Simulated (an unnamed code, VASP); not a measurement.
# WS2 in VASP and in the unnamed code

POSCAR

```
WS2
1.0
    2.7756533818     -1.6054006491     -0.1589797290
    2.7756533818      1.6054006491     -0.1589797290
   -3.0271747819      0.0000000000     12.2756270775
W S
2 4
Direct
    0.3339842525      0.3339842525      0.7521780162
    0.6660157475      0.6660157475      0.2478219838
   -0.0855632207     -0.0855632207      0.6237264036
    1.0855632207      1.0855632207      0.3762735964
    0.7535142045      0.7535142045      0.8807746056
    0.2464857955      0.2464857955      0.1192253944
```

The input INCAR.step1:

```
SYSTEM = WS2
  PREC = Accurate
  ENCUT = 520
  ISMEAR = -1
  SIGMA = 0.03
  LREAL = .FALSE.
  LASPH = .TRUE.
  NELM = 80
  NBANDS = 35
  GGA = PE
  ALGO = Normal
  EDIFF = 1E-4
  LWAVE = .TRUE.
  LCHARG = .FALSE.
```

File INCAR.step2:

```
SYSTEM = WS2
  PREC = Accurate
  ENCUT = 520
  EDIFF = 1E-7
  ISMEAR = -1
  SIGMA = 0.03
  LREAL = .FALSE.
  LASPH = .TRUE.
  NELM = 80
  ALGO = Normal
  ISIF = 2
  LWAVE = .FALSE.
  LCHARG = .FALSE.
  METAGGA = R2SCAN
  LMIXTAU = .TRUE.
  LUSE_VDW = .TRUE.
  IVDW_NL = 2
  BPARAM = 11.95
  CPARAM = 0.0093
  NBANDS = 35
  ISTART = 1
```

File KPOINTS:

```
Automatic mesh
0
G
  10 10 4
  0 0 0
```

Input for the unnamed code:

```yaml
crystal:
  lattice:
    - [2.7756533818, -1.6054006491, -0.158979729]
    - [2.7756533818, 1.6054006491, -0.158979729]
    - [-3.0271747819, 0.0, 12.2756270775]
  atoms:
    - { symbol: W, position: [0.3339842525, 0.3339842525, 0.7521780162] }
    - { symbol: W, position: [0.6660157475, 0.6660157475, 0.2478219838] }
    - { symbol: S, position: [-0.0855632207, -0.0855632207, 0.6237264036] }
    - { symbol: S, position: [1.0855632207, 1.0855632207, 0.3762735964] }
    - { symbol: S, position: [0.7535142045, 0.7535142045, 0.8807746056] }
    - { symbol: S, position: [0.2464857955, 0.2464857955, 0.1192253944] }
kpoints:
  mp_grid: { grid: [10, 10, 4] }
  band_path:
    path:
      - [0.0, 0.0, 0.0]
      - [0.3352845893, -0.3352845893, 0.0]
      - [0.6647154107, 0.3352845893, -1.0]
      - [0.5, 0.5, -1.0]
      - [0.5, 0.5, -0.5]
      - [0.6705455389, 0.3294544611, -0.5]
      - [0.3294544611, -0.3294544611, 0.5]
      - [0.0, 0.0, 0.5]
      - [0.5, 0.0, 0.0]
    npoints: 1
hamiltonian:
  xc: r2scan
  dispersion: rvv10
scf:
  occupations: { method: fermi_dirac, width: 0.03 }
  n_extra_bands: 5
output:
  forces: true
  stress: true
  eigenvalues: true
  write_density: true
  write_potential: true
  elf: true
  volumetric_format: npy
```

Alike in both runs: task single point; functional r2SCAN; dispersion rVV10; k mesh 10 × 10 × 4; occupations fermi-dirac, width 0.03 eV; no spin polarisation.

|  | VASP | unnamed code |
| --- | --- | --- |
| version | VASP 6.6.1 | unnamed code |
| potentials or method | VASP PAW PBE potentials, release 64 (W_sv, S) | plane waves, PAW |
| plane-wave cutoff (eV) | 520 | 500 |
| valence electrons in the cell | 52 | 52 |

VASP gave:

* pressure (GPa): 0.4
* traceless stress, the component that is largest in VASP (GPa): 0.30
* rms of the force components (eV/Å): 0.057

Estimate the unnamed code's values.

pressure (GPa): 0.1; traceless stress, the component that is largest in VASP (GPa): 0.38; rms of the force components (eV/Å): 0.057.

VASP's potentials were made for PBE, not for r2SCAN. Atom by atom the forces differ by 0.013 eV/Å (rms over components).

Neither program's run includes spin-orbit coupling.

Run times:

|  | VASP | unnamed code |
| --- | --- | --- |
| wall time | not given | 44 s |
| run on | 1 core | 2 threads |
| processor | Intel Xeon Platinum 8488C (Sapphire Rapids) | Intel Xeon at 2.7 GHz |
| launch command | `mpirun -np 1 vasp_std > vasp.out` | `dft run input.yaml --threads 2 --pin off --max-ram 2211MiB --backend cpu --events-out ev --progress --plain --runs-dir out` |

Each run was timed once on a host shared with other jobs, which can slow it. A time includes anything else that the run computed. The unnamed code was a development build. These times show the scale of the cost.
